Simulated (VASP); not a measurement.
# ZrO2 (P4_2/nmc) in VASP: dielectric tensor with r2SCAN

Aim: the dielectric tensor of ZrO2 with r2SCAN.

Everything below comes from runs of VASP 6.6.1. Logs are shortened: lines on timing, memory, paths and dates and some standing lists are left out, and cuts for length are marked.

## Step 1: The cell of the first run

It takes space group P4_2/nmc (No. 137, tetragonal). The conventional cell has a = 3.601 Å, b = 3.601 Å, c = 5.227 Å, α = 90.00°, β = 90.00°, γ = 90.00°. Within 2.7 Å of Zr (site symmetry -4m2) lie 8 O at 2.07 to 2.40 Å. Within 2.7 Å of O (site symmetry 2mm) lie 4 Zr at 2.07 to 2.40 Å and 6 O at 2.61 Å.

## Step 2: Dielectric tensor, r2SCAN

INCAR reads:

```
SYSTEM = ZrO2
PREC = Accurate
ENCUT = 580
EDIFF = 1E-8
ISMEAR = 0
SIGMA = 0.01
LREAL = .FALSE.
LASPH = .TRUE.
NELM = 120
ALGO = Normal
ISIF = 2
LWAVE = .FALSE.
LCHARG = .FALSE.
METAGGA = R2SCAN
LMIXTAU = .TRUE.
LCALCEPS = .TRUE.
GGA_COMPAT = .FALSE.
KPAR = 4
```

KPOINTS reads:

```
regular mesh
0
G
  6 6 4
  0 0 0
```

POSCAR reads:

```
ZrO2
1.0
    3.6010247221      0.0000000000      0.0000000000
    0.0000000000      3.6010247221      0.0000000000
    0.0000000000      0.0000000000      5.2271472154
Zr O
2 4
Direct
    0.5000000000      0.5000000000      0.5000000000
    0.0000000000      0.0000000000      0.0000000000
    0.0000000000      0.5000000000      0.6969727278
    0.5000000000      0.0000000000      0.8030272722
    0.5000000000      0.0000000000      0.3030272722
    0.0000000000      0.5000000000      0.1969727278
```

Potentials or basis: VASP PAW PBE potentials, release 64 (Zr_sv, O).

Started as:

```
cat potpaw_PBE.64/Zr_sv/POTCAR potpaw_PBE.64/O/POTCAR > POTCAR
mpirun -np 4 vasp_std > vasp.out
```

OUTCAR:

```text
SYSTEM = ZrO2
   PREC = Accurate
   ENCUT = 580
   EDIFF = 1E-8
   ISMEAR = 0
   LREAL = .FALSE.
   LASPH = .TRUE.
   NELM = 120
   ISIF = 2
   METAGGA = R2SCAN

 ion  position               nearest neighbor table
   1  0.500  0.500  0.500-   3 2.07   5 2.07   5 2.07   3 2.07   4 2.40   4 2.40   6 2.40   6 2.40
                             2 3.65   2 3.65   2 3.65   2 3.65   2 3.65   2 3.65   2 3.65   2 3.65
   2  0.000  0.000  0.000-   4 2.07   6 2.07   6 2.07   4 2.07   3 2.40   5 2.40   3 2.40   5 2.40
                             1 3.65   1 3.65   1 3.65   1 3.65   1 3.65   1 3.65   1 3.65   1 3.65
   3  0.000  0.500  0.697-   1 2.07   1 2.07   2 2.40   2 2.40
   4  0.500  0.000  0.803-   2 2.07   2 2.07   1 2.40   1 2.40
   5  0.500  0.000  0.303-   1 2.07   1 2.07   2 2.40   2 2.40
   6  0.000  0.500  0.197-   2 2.07   2 2.07   1 2.40   1 2.40

  LATTYP: Found a simple tetragonal cell.
 ALAT       =     3.6010247221
 C/A-ratio  =     1.4515721548

  Lattice vectors:

 A1 = (   3.6010247221,   0.0000000000,   0.0000000000)
 A2 = (   0.0000000000,   3.6010247221,   0.0000000000)
 A3 = (   0.0000000000,   0.0000000000,   5.2271472154)

Analysis of symmetry for initial positions (statically):
=====================================================================
 Subroutine PRICEL returns:
 Original cell was already a primitive cell.

 Routine SETGRP: Setting up the symmetry group for a
 simple tetragonal supercell.

 Subroutine GETGRP returns: Found 16 space group operations
 (whereof  8 operations were pure point group operations)
 out of a pool of 16 trial point group operations.

The static configuration has the point symmetry D_2d.
 The point group associated with its full space group is D_4h.

Analysis of symmetry for dynamics (positions and initial velocities):
=====================================================================
 Subroutine PRICEL returns:
 Original cell was already a primitive cell.

 Routine SETGRP: Setting up the symmetry group for a
 simple tetragonal supercell.

 Subroutine GETGRP returns: Found 16 space group operations
 (whereof  8 operations were pure point group operations)
 out of a pool of 16 trial point group operations.

The dynamic configuration has the point symmetry D_2d.
 The point group associated with its full space group is D_4h.

 Subroutine INISYM returns: Found 16 space group operations
 (whereof  8 operations are pure point group operations),
 and found     1 'primitive' translations

[... 903 lines left out ...]

 [... further k-points ...]

------------------------ aborting loop because EDIFF is reached ----------------------------------------

            Ionic dipole moment: p[ion]=(   -43.21230   -43.21230   -31.36288 ) |e| Angst

 Total electronic dipole moment: p[elc]=(     0.00000     0.00000     0.01380 ) |e| Angst

 MACROSCOPIC STATIC DIELECTRIC TENSOR (including local field effects)
 ------------------------------------------------------
           5.268906    -0.000000     0.000000
           0.000000     5.268906     0.000000
           0.000000     0.000000     4.685099
 ------------------------------------------------------

 PIEZOELECTRIC TENSOR (including local field effects) (e Angst)
          XX          YY          ZZ          XY          YZ          ZX
  --------------------------------------------------------------------------------
  x    -0.00000     0.00000     0.00000     0.00000     0.00000     0.00000
  y     0.00000     0.00000     0.00000     0.00000     0.00000     0.00000
  z     0.00000     0.00000     0.00000     0.00000     0.00000     0.00000

 PIEZOELECTRIC TENSOR (including local field effects) (C/m^2)
          XX          YY          ZZ          XY          YZ          ZX
  --------------------------------------------------------------------------------
  x    -0.00000     0.00000     0.00000     0.00000     0.00000     0.00000
  y     0.00000     0.00000     0.00000     0.00000     0.00000     0.00000
  z     0.00000     0.00000     0.00000     0.00000     0.00000     0.00000

 BORN EFFECTIVE CHARGES (including local field effects) (in |e|, cummulative output)
 ---------------------------------------------------------------------------------
 ion    1
    1     5.71638     0.00000    -0.00000
    2     0.00000     5.71638     0.00000
    3     0.00000     0.00000     4.86767
 ion    2
    1     5.71638     0.00000    -0.00000
    2     0.00000     5.71638     0.00000
    3     0.00000     0.00000     4.86767
 ion    3
    1    -3.66135     0.00000     0.00000
    2     0.00000    -2.05503     0.00000
    3     0.00000     0.00000    -2.43383
 ion    4
    1    -3.66135     0.00000     0.00000
    2     0.00000    -2.05503     0.00000
    3     0.00000     0.00000    -2.43383
 ion    5
    1    -2.05503     0.00000     0.00000
    2     0.00000    -3.66135     0.00000
    3     0.00000     0.00000    -2.43383
 ion    6
    1    -2.05503     0.00000     0.00000
    2     0.00000    -3.66135     0.00000
    3     0.00000     0.00000    -2.43383

  FORCE on cell =-STRESS in cart. coord.  units (eV):
  Direction    XX          YY          ZZ          XY          YZ          ZX
  --------------------------------------------------------------------------------------
  -------------------------------------------------------------------------------------
  Total        0.1343974      0.1343974      0.0644544      0.0000000      0.0000000      0.0000000
  in kB        3.1767604      3.1767604      1.5235128      0.0000000      0.0000000      0.0000000
  external PRESSURE =       2.6256779 kB  Pullay stress =       0.0000000 kB

 VOLUME and BASIS-vectors are now :
 -----------------------------------------------------------------------------
  energy-cutoff  :      580.00
  volume of cell :       67.78
      direct lattice vectors                 reciprocal lattice vectors
     3.601024722  0.000000000  0.000000000     0.277698732  0.000000000  0.000000000
     0.000000000  3.601024722  0.000000000     0.000000000  0.277698732  0.000000000
     0.000000000  0.000000000  5.227147215     0.000000000  0.000000000  0.191308941

 POSITION                                       TOTAL-FORCE (eV/Angst)
 -----------------------------------------------------------------------------------
      1.80051      1.80051      2.61357         0.000000     -0.000000      0.000000
      0.00000      0.00000      0.00000        -0.000000      0.000000      0.000000
      0.00000      1.80051      3.64318         0.000000      0.000000      0.023301
      1.80051      0.00000      4.19754        -0.000000      0.000000     -0.023301
      1.80051      0.00000      1.58397         0.000000      0.000000     -0.023301
      0.00000      1.80051      1.02961        -0.000000     -0.000000      0.023301
 -----------------------------------------------------------------------------------
    total drift:                                0.000000      0.000000      0.000000

  FREE ENERGIE OF THE ION-ELECTRON SYSTEM (eV)
  ---------------------------------------------------
  free  energy   TOTEN  =       -91.8909747906 eV

  energy  without entropy=      -91.8909747906  energy(sigma->0) =      -91.89097479
```

OSZICAR:

```text
N       E                     dE             d eps       ncg     rms          rms(c)
DAV:   1     0.454368424273E+03    0.45437E+03   -0.30242E+04  1680   0.196E+03
[... 13 lines left out ...]
DMP:   9    -0.918909743824E+02   -0.46177E-06   -0.30023E-06   840   0.355E-06   0.762E-06
DMP:  10    -0.918909746016E+02   -0.21919E-06   -0.13942E-06   840   0.169E-06   0.346E-06
DMP:  11    -0.918909747012E+02   -0.99641E-07   -0.65008E-07   840   0.846E-07   0.150E-06
DMP:  12    -0.918909747474E+02   -0.46168E-07   -0.32410E-07   840   0.454E-07   0.686E-07
DMP:  13    -0.918909747706E+02   -0.23221E-07   -0.17342E-07   840   0.250E-07   0.353E-07
DMP:  14    -0.918909747833E+02   -0.12711E-07   -0.97866E-08   840   0.139E-07   0.203E-07
DMP:  15    -0.918909747906E+02   -0.72769E-08   -0.55425E-08   840   0.758E-08   0.121E-07
   1 F= -.91890975E+02 E0= -.91890975E+02  d E =-.818545-113
```

stdout:

```text
POSCAR found type information on POSCAR ZrO
 POSCAR found :  2 types and       6 ions
 scaLAPACK will be used
 -----------------------------------------------------------------------------
|                                                                             |
[... 114 lines left out ...]
dp_tot=(  0.830E-08 -0.256E-07  0.138E-01 )  diag[e(oo)]=(    ---      ---    4.68824 )
 p_tot=( -0.432E+02 -0.432E+02 -0.313E+02 )
dp_tot=(  0.817E-08 -0.254E-07  0.138E-01 )  diag[e(oo)]=(    ---      ---    4.69002 )
 p_tot=( -0.432E+02 -0.432E+02 -0.313E+02 )
dp_tot=(  0.811E-08 -0.253E-07  0.138E-01 )  diag[e(oo)]=(    ---      ---    4.68778 )
 final diagonalization full
 p_tot=( -0.432E+02 -0.432E+02 -0.313E+02 )
dp_tot=(  0.809E-08 -0.254E-07  0.138E-01 )  diag[e(oo)]=(    ---      ---    4.68510 )
```

Run time: 17 min. Hardware: 4 MPI ranks of Intel Xeon Platinum 8259CL at 2.50GHz (Skylake/Cascade Lake), shared host; peak memory 0.53 GiB.

Results:

* Band gap on the k mesh: 4.61 eV (least direct gap 4.70 eV)
* Electronic dielectric tensor (diagonal): 5.27, 5.27, 4.69
* Born charges (mean of the diagonal): Zr +5.43; O -2.72 e

Electronic dielectric tensor:
```
5.27 0.00 0.00
0.00 5.27 0.00
0.00 0.00 4.69
```

Born effective charge tensors (e):
atom 1, Zr
```
5.72 0.00 0.00
0.00 5.72 0.00
0.00 0.00 4.87
```
atom 2, Zr
```
5.72 0.00 0.00
0.00 5.72 0.00
0.00 0.00 4.87
```
atom 3, O
```
-3.66  0.00  0.00
 0.00 -2.06  0.00
 0.00  0.00 -2.43
```
atom 4, O
```
-3.66  0.00  0.00
 0.00 -2.06  0.00
 0.00  0.00 -2.43
```
atom 5, O
```
-2.06  0.00  0.00
 0.00 -3.66  0.00
 0.00  0.00 -2.43
```
atom 6, O
```
-2.06  0.00  0.00
 0.00 -3.66  0.00
 0.00  0.00 -2.43
```

Dipole moments of the cell (e·Å, modulo the quantum): ionic -43.212, -43.212, -31.363; electronic 0.000, 0.000, 0.014

Caveat: the PAW data sets were made with another functional, which shifts forces and pressure a little.
